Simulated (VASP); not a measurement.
FeNi3: single point with PBEsol

FeNi3:

```
Fe Ni
1.0
    -1.64032    1.64032    3.28587
     1.64032   -1.64032    3.28587
     1.64032    1.64032   -3.28587
Fe Ni
1 3
Direct
  0.00000 0.00000 0.00000
  0.50000 0.50000 0.00000
  0.75000 0.25000 0.50000
  0.25000 0.75000 0.50000
```

```json
{"Program": "VASP 6.6.1", "Task": "single point", "Functional": "PBEsol", "Potentials or basis": "VASP PAW PBE potentials, release 64 (Fe, Ni)", "Cutoff": "520 eV", "k mesh": "16 × 16 × 16", "Occupations": "gaussian, width 0.1 eV", "Spin": "no spin polarisation"}
```

- Pressure: 50.8 GPa
- Band gap on the k mesh: zero (bands 19 and 20 overlap by 0.89 eV)

Stress tensor (GPa, compression positive):
```
50.91  0.00  0.00
 0.00 50.91  0.00
 0.00  0.00 50.57
```

Levels at points of the mesh, in eV from the Fermi level:
```tsv
k point	band 15	band 16	band 17	band 18	band 19	band 20	band 21	band 22	band 23	band 24
(0.00, 0.00, 0.00)	-1.11	-0.52	-0.05	0.19	0.38	0.38	0.86	2.71	9.42	9.42
(0.50, 0.00, 0.00)	-1.48	-1.32	-1.00	-0.60	-0.58	-0.12	0.16	0.64	5.06	5.55
(0.50, 0.50, 0.00)	-1.45	-0.83	-0.69	-0.50	-0.05	0.15	0.22	0.37	1.66	2.51
(0.50, 0.50, 0.50)	-0.85	-0.50	-0.05	0.22	0.38	0.47	0.47	0.84	2.76	2.76
```

Run time: 4 min on 1 thread of Intel(R) Xeon(R) 6975P-C (Granite Rapids) (shared host), peak memory 0.41 GiB.

Caveat: the cell stands under pressure; the PAW data sets were made with another functional, which shifts forces and pressure a little; the run has no spin polarisation. Spin polarisation is off, so any magnetic state and its effect on volume and gap are missing.
